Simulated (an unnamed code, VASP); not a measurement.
## Mo: VASP beside the unnamed code

```
Mo
1.0
    -1.40789    1.87460    1.38456
     1.40789   -1.87460    1.38456
     1.40789    1.87460   -1.38456
Mo
1
Cartesian
  0.0000 0.0000 0.0000
```

Change from the starting cell: strain +e along x and -e along y -0.1500, strain +e along z and -e/2 along x and y -0.1100.

Alike in both runs: task single point; functional LDA; k mesh 20 × 20 × 20; occupations gaussian, width 0.15 eV; no spin polarisation.

|  | VASP | unnamed code |
| --- | --- | --- |
| version | VASP 6.6.1 | unnamed code |
| potentials or method | VASP PAW LDA potentials, release 64 (Mo_sv), cutoff 520 eV | scalar-relativistic, plane waves, PAW |
| valence electrons in the cell | 14 | 14 |

VASP gave:

```
gap on the k mesh at the Fermi level (eV)                     : none
pressure (GPa)                                                : 13.8
traceless stress, the component that is largest in VASP (GPa) : -7.64
```

Q: Estimate the unnamed code's values.

A: gap on the k mesh at the Fermi level (eV): none; pressure (GPa): 12.6; traceless stress, the component that is largest in VASP (GPa): -7.71.

LDA's correlation is that of Perdew and Zunger in VASP and of Perdew and Wang (1992) in the unnamed code. A gap of «none» marks a metal or a gap that the smearing closes.

Run times:

|  | VASP | unnamed code |
| --- | --- | --- |
| wall time | not given | 19 s |
| run on | 1 core | 1 thread |
| processor | AMD EPYC 9R45 (Zen 5) | Arm Neoverse N1 |
| launch command | `mpirun -np 1 vasp_std > vasp.out` | `dft run input.yaml --threads 1 --pin off --max-ram 2048MiB --backend cpu --events-out ev --progress --plain --runs-dir out` |

Each run was timed once on a shared host, so it is rough. A run may also have computed things that aren't shown. The unnamed code was a development build. These times show the scale of the cost.
